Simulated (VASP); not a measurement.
Input of a VASP 6.6.1 run:

INCAR

```
PREC = Accurate
ENCUT = 520
EDIFF = 1E-8
ISMEAR = -1
SIGMA = 0.05
LREAL = False
LASPH = True
NELM = 80
ALGO = Normal
ISIF = 2
LWAVE = False
LCHARG = False
LEFG = True
NBANDS = 14
```

KPOINTS

```
Automatic mesh
0
Gamma
  8 8 8
```

POSCAR

```
I
1.0
    0.0000000000      3.4897660234      3.4897660234
    3.4897660234      0.0000000000      3.4897660234
    3.4897660234      3.4897660234      0.0000000000
I
2
Direct
   -0.1250000000     -0.1250000000     -0.1250000000
    0.1250000000      0.1250000000      0.1250000000
```

Potentials or basis: VASP PAW LDA potentials, release 64 (I).

Command:

```console
$ cat potpaw_LDA.64/I/POTCAR > POTCAR
$ mpirun -np 1 vasp_std > vasp.out
```

(1) Estimate the pressure.

(2) Predict the band gap on the k mesh.

Results:

(1) 6.5 GPa.

(2) zero (bands 7 and 8 overlap by 2.36 eV).

Caveat: the cell stands under pressure; spin-orbit coupling is left out, which moves the levels of the heavy elements.

Time and hardware: the VASP run behind this (2 atoms in its input) took 20 s of wall time on one MPI rank of Intel Xeon 8481C. The host was shared with other jobs, which can slow a run.
